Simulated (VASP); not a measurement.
# TiH (P4_2/mmc) in VASP: single point with LDA

Aim: the single point of TiH with LDA.

Everything below comes from runs of VASP 6.6.1. Logs are shortened: lines on timing, memory, paths and dates and some standing lists are left out, and cuts for length are marked.

## Step 1: The cell of the first run

It takes space group P4_2/mmc (No. 131, tetragonal). The conventional cell has a = 2.873 Å, b = 2.873 Å, c = 4.558 Å, α = 90.00°, β = 90.00°, γ = 90.00°. Within 2.4 Å of Ti (site symmetry mmm) lie 4 H at 1.83 Å. Within 2.4 Å of H (site symmetry -4m2) lie 4 Ti at 1.83 Å and 2 H at 2.28 Å.

## Step 2: Single point, LDA

INCAR

```
ALGO = Normal ; EDIFF = 1E-6
ENCUT = 500 ; GGA_COMPAT = False
ISIF = 2 ; ISMEAR = 1
LASPH = True ; LCHARG = False
LREAL = False ; LWAVE = False
NBANDS = 21 ; NELM = 120
PREC = Accurate ; SIGMA = 0.05
```

KPOINTS

```
k-points
0
Gamma
  8 8 6
```

POSCAR

```
TiH
1.0
    2.8729526568      0.0000000000      0.0000000000
    0.0000000000      2.8729526568      0.0000000000
    0.0000000000      0.0000000000      4.5575981230
Ti H
2 2
Direct
    0.5000000000      0.0000000000      0.5000000000
    0.0000000000      0.5000000000      0.0000000000
    0.0000000000      0.0000000000      0.2500000000
    0.0000000000      0.0000000000      0.7500000000
```

Potentials or basis: VASP PAW LDA potentials, release 64 (Ti_sv, H).

Started as:

```sh
$ cat potpaw_LDA.64/Ti_sv/POTCAR potpaw_LDA.64/H/POTCAR > POTCAR
$ mpirun -np 1 vasp_std > vasp.out
```

OUTCAR:

```text
EDIFF = 1E-6
   ENCUT = 500
   ISIF = 2
   ISMEAR = 1
   LASPH = True
   LREAL = False
   NELM = 120
   PREC = Accurate

 ion  position               nearest neighbor table
   1  0.500  0.000  0.500-   3 1.83   4 1.83   3 1.83   4 1.83
   2  0.000  0.500  0.000-   3 1.83   4 1.83   3 1.83   4 1.83
   3  0.000  0.000  0.250-   1 1.83   2 1.83   2 1.83   1 1.83
   4  0.000  0.000  0.750-   1 1.83   2 1.83   2 1.83   1 1.83

  LATTYP: Found a simple tetragonal cell.
 ALAT       =     2.8729526568
 C/A-ratio  =     1.5863812138

  Lattice vectors:

 A1 = (   2.8729526568,   0.0000000000,   0.0000000000)
 A2 = (   0.0000000000,   2.8729526568,   0.0000000000)
 A3 = (   0.0000000000,   0.0000000000,   4.5575981230)

Analysis of symmetry for initial positions (statically):
=====================================================================
 Subroutine PRICEL returns:
 Original cell was already a primitive cell.

 Routine SETGRP: Setting up the symmetry group for a
 simple tetragonal supercell.

 Subroutine GETGRP returns: Found 16 space group operations
 (whereof  8 operations were pure point group operations)
 out of a pool of 16 trial point group operations.

The static configuration has the point symmetry D_2h.
 The point group associated with its full space group is D_4h.

Analysis of symmetry for dynamics (positions and initial velocities):
=====================================================================
 Subroutine PRICEL returns:
 Original cell was already a primitive cell.

 Routine SETGRP: Setting up the symmetry group for a
 simple tetragonal supercell.

 Subroutine GETGRP returns: Found 16 space group operations
 (whereof  8 operations were pure point group operations)
 out of a pool of 16 trial point group operations.

The dynamic configuration has the point symmetry D_2h.
 The point group associated with its full space group is D_4h.

 Subroutine INISYM returns: Found 16 space group operations
 (whereof  8 operations are pure point group operations),
 and found     1 'primitive' translations

----------------------------------------------------------------------------------------

                                     Primitive cell

  volume of cell :      37.6178

[... 88 lines left out ...]
   LSORBIT =      F    spin-orbit coupling
   LASPH  =      T    aspherical Exc in radial PAW
   ENCUT  =  500.0 eV  36.75 Ry    6.06 a.u.   5.24  5.24  8.31*2*pi/ulx,y,z
   NELM   =    120;   NELMIN=  2; NELMDL= -5     # of ELM steps
   EDIFF  = 0.1E-05   stopping-criterion for ELM
   LREAL  =      F    real-space projection
   EDIFFG = 0.1E-04   stopping-criterion for IOM
   NSW    =      0    number of steps for IOM
   IBRION =     -1    ionic relax: 0-MD 1-quasi-New 2-CG
   NFREE  =      0    steps in history (QN), initial steepest desc. (CG)
   ISIF   =      2    stress and relaxation
   ISYM   =      2    0-nonsym 1-usesym 2-fastsym
   POTIM  = 0.5000    time-step for ionic-motion
   TEBEG  =    0.0;   TEEND  =   0.0 temperature during run
   PSTRESS=    0.0 pullay stress
   NELECT =      26.0000    total number of electrons
   NUPDOWN=      -1.0000    fix difference up-down
   EMIN   =  10.00;   EMAX   =-10.00  energy-range for DOS
   EFERMI =   0.00;   METHOD = LEGACY
   ISMEAR =     1;   SIGMA  =   0.05  broadening in eV -4-tet -1-fermi 0-gaus
   EFERMI_NEDOS =   21; number of points for ismear=-14 and -15
   IALGO  =     38    algorithm
   IMIX   =      4    mixing-type and parameters
     AMIX     =   0.40;   BMIX     =  1.00
     AMIX_MAG =   1.60;   BMIX_MAG =  1.00
  volume/ion in A,a.u.               =       9.40        63.46
  Fermi-wavevector in a.u.,A,eV,Ry     =   1.447444  2.735272 28.505467  2.095093
  Thomas-Fermi vector in A             =   2.565398
   LORBIT       =      0    0 simple, 1 ext, 2 COOP (PROOUT), +10 PAW based schemes
   GGA     = CA    functional components
   LHFCALC =     F    Hartree Fock is set to
   AEXX    =    0.0000 exact exchange contribution
   IVDW    =     0    specifies the selected vdW correction
   LEPSILON=     F    determine dielectric tensor
   LRPA    =     F    only Hartree local field effects (RPA)
 non-spin polarized calculation
 Methfessel and Paxton  Order N= 1 SIGMA  =   0.05
  energy-cutoff  :      500.00
  volume of cell :       37.62
 maximum number of plane-waves:       984
 NGX is ok and might be reduce to    24

 number of electron      26.0000005 magnetization

 Free energy of the ion-electron system (eV)
  ---------------------------------------------------
  ext. energy  EPLUGINS =         0.00000000
  ---------------------------------------------------
  free energy    TOTEN  =       -25.83989739 eV

  energy without entropy =      -25.83943190  energy(sigma->0) =      -25.83974222

 E-fermi :   7.8004     XC(G=0): -11.9808

 val. band max:        7.7951626138   @ k =   0.1250   0.0000   0.1667
 cond. band min:       7.8055026977   @ k =   0.5000   0.3750   0.5000
 fundamental gap:      0.0103400839
 Fermi energy:         7.8004151379

 k-point     1 :       0.0000    0.0000    0.0000
  band No.  band energies     occupation
      1     -48.2690      2.00000
      2     -48.1639      2.00000
      3     -25.1592      2.00000
      4     -24.7315      2.00000
      5     -24.7315      2.00000
      6     -24.6183      2.00000
[... 565 lines left out ...]
     20      12.0401      0.00000
     21      14.4008      0.00000

 [... further k-points ...]

------------------------ aborting loop because EDIFF is reached ----------------------------------------

  FORCE on cell =-STRESS in cart. coord.  units (eV):
  Direction    XX          YY          ZZ          XY          YZ          ZX
  --------------------------------------------------------------------------------------
  -------------------------------------------------------------------------------------
  Total       -0.0162777     -0.0162777      0.0200996      0.0000000      0.0000000      0.0000000
  in kB       -0.6932819     -0.6932819      0.8560635      0.0000000      0.0000000      0.0000000
  external PRESSURE =      -0.1768335 kB  Pullay stress =       0.0000000 kB

 VOLUME and BASIS-vectors are now :
 -----------------------------------------------------------------------------
  energy-cutoff  :      500.00
  volume of cell :       37.62
      direct lattice vectors                 reciprocal lattice vectors
     2.872952657  0.000000000  0.000000000     0.348073957  0.000000000  0.000000000
     0.000000000  2.872952657  0.000000000     0.000000000  0.348073957  0.000000000
     0.000000000  0.000000000  4.557598123     0.000000000  0.000000000  0.219413817

 POSITION                                       TOTAL-FORCE (eV/Angst)
 -----------------------------------------------------------------------------------
      1.43648      0.00000      2.27880        -0.000000      0.000000      0.000000
      0.00000      1.43648      0.00000        -0.000000      0.000000      0.000000
      0.00000      0.00000      1.13940         0.000000     -0.000000      0.000000
      0.00000      0.00000      3.41820        -0.000000     -0.000000      0.000000
 -----------------------------------------------------------------------------------
    total drift:                                0.000000      0.000000     -0.000000

  FREE ENERGIE OF THE ION-ELECTRON SYSTEM (eV)
  ---------------------------------------------------
  free  energy   TOTEN  =       -25.8398973866 eV

  energy  without entropy=      -25.8394318965  energy(sigma->0) =      -25.83974222
```

It took 26 s on 1 thread of Intel Xeon (Emerald Rapids), shared host; peak memory 0.16 GiB.

What came out:

```yaml
Free_energy: -25.8399 eV
Pressure: 0.0 GPa
Band_gap_on_the_k_mesh: zero (bands 13 and 14 overlap by 0.73 eV)
```

Levels at points of the mesh, in eV from the Fermi level:
```csv
k point,band 9,band 10,band 11,band 12,band 13,band 14,band 15,band 16,band 17,band 18
"(0.00, 0.00, 0.00)",-9.15,-3.74,-2.78,-2.37,-0.03,0.74,0.74,1.58,2.67,3.30
"(0.50, 0.00, 0.00)",-6.68,-5.26,-1.99,-0.76,-0.47,-0.12,1.50,1.66,1.89,2.43
"(0.50, 0.50, 0.00)",-6.27,-3.98,-2.64,-2.64,-1.50,2.72,3.10,3.10,3.19,3.31
"(0.00, 0.00, 0.50)",-7.26,-7.26,-1.35,-1.35,-0.01,-0.01,1.56,1.56,2.05,2.05
"(0.50, 0.00, 0.50)",-7.26,-4.40,-2.49,-0.17,0.20,0.29,0.71,1.12,2.87,3.12
"(0.50, 0.50, 0.50)",-5.28,-5.28,-1.86,-1.86,-0.20,-0.20,1.56,1.56,3.77,3.77
```
